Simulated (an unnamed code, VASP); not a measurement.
# Ga2SiS: VASP beside the unnamed code

```
Ga Si S
1.0
     2.56335   -3.07702    0.00000
     2.56335    3.07702    0.00000
     0.00000    0.00000    5.94741
Ga Si S
2 1 1
Direct
  0.00000 0.00000 0.50000
  0.50000 0.50000 0.50000
  0.00000 0.00000 0.00000
  0.50000 0.50000 0.00000
```

Alike in both runs: task relaxation of cell and atoms; functional PBE; k mesh 4 × 4 × 4; occupations gaussian, width 0.1 eV; no spin polarisation.

|  | VASP | unnamed code |
| --- | --- | --- |
| version | VASP 6.6.1 | unnamed code |
| potentials or method | VASP PAW PBE potentials, release 64 (Ga_d, Si, S) | scalar-relativistic, plane waves, PAW |
| plane-wave cutoff (eV) | 600 | 420 |
| valence electrons in the cell | 36 | 36 |

VASP gave:

| Item | Value |
| --- | --- |
| gap on the k mesh at the Fermi level, each at its own relaxed structure (eV) | none |
| relaxed volume (Å³/atom) | 18.24 |
| relaxed length of the cell vector where the two differ most in proportion (Å) | 5.298 |

Task: Which values does the unnamed code return?

Result: gap on the k mesh at the Fermi level, each at its own relaxed structure (eV): none; relaxed volume (Å³/atom): 18.24; relaxed length of the cell vector where the two differ most in proportion (Å): 5.297.

A gap of «none» marks a metal or a gap that the smearing closes.

The k mesh is coarse, so the values compare programs but aren't converged. Noted on VASP's run: the volume moved by over 15 %.

How long it took:

- unnamed code: 87 s of wall time on 1 thread of an Intel Xeon at 2.5 GHz (Skylake/Cascade Lake), started by `dft run input.yaml --threads 1 --pin off --max-ram 2560MiB --backend cpu --events-out ev --progress --plain --runs-dir out`.

Each run was timed once on a shared host, so it is rough. The unnamed code's time covers its whole relaxation, of 7 steps. The unnamed code was a development build. These times show the scale of the cost.
